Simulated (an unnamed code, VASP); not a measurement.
# One calculation of Bi2Se3, two programs

```
Bi Se
1.0
     2.09366    1.20877   10.43403
    -2.09366    1.20877   10.43403
     0.00000   -2.41755   10.43403
Bi Se
2 3
Direct
  0.39559 0.39559 0.39559
  0.60441 0.60441 0.60441
  0.00000 0.00000 0.00000
  0.22103 0.22103 0.22103
  0.77897 0.77897 0.77897
```

Alike in both runs: functional PBE; k mesh 6 × 6 × 6; occupations gaussian, width 0.02 eV; no spin polarisation.

The unnamed code relaxed the structure, and its values are those at the end. VASP's run is a single point on that final structure, the one shown.

```csv
,VASP,unnamed code
version,VASP 6.6.1,unnamed code
potentials or method,"VASP PAW PBE potentials, release 64 (Bi_d, Se)","scalar-relativistic, plane waves, PAW"
plane-wave cutoff (eV),520,420
valence electrons in the cell,48,78
```

|  | VASP | unnamed code | unnamed code less VASP |
| --- | --- | --- | --- |
| gap on the k mesh at the Fermi level (eV) | 0.69 | 0.69 | +0.003 |
| least direct gap on the mesh (eV) | 0.71 | 0.71 | 0.000 |
| pressure (GPa) | 0.0 | 0.0 | -0.01 |
| rms of the force components (eV/Å) | 0.005 | 0.000 | -0.0049 |

VASP's potentials hold 48 valence electrons a cell and the unnamed code's 78, so a difference there can come from the potentials and not from the codes.

Spin-orbit coupling is off throughout.

How long it took:

- unnamed code: 35 s of wall time on 2 threads of an AMD EPYC 7R43 (Zen 3), started by `dft run input.yaml --threads 2 --pin off --max-ram 5120MiB --backend cpu --events-out ev --progress --plain --runs-dir out`.

Each run was timed once on a host shared with other jobs, which can slow it. The unnamed code's time covers its whole relaxation, of 4 steps. The unnamed code was a development build.
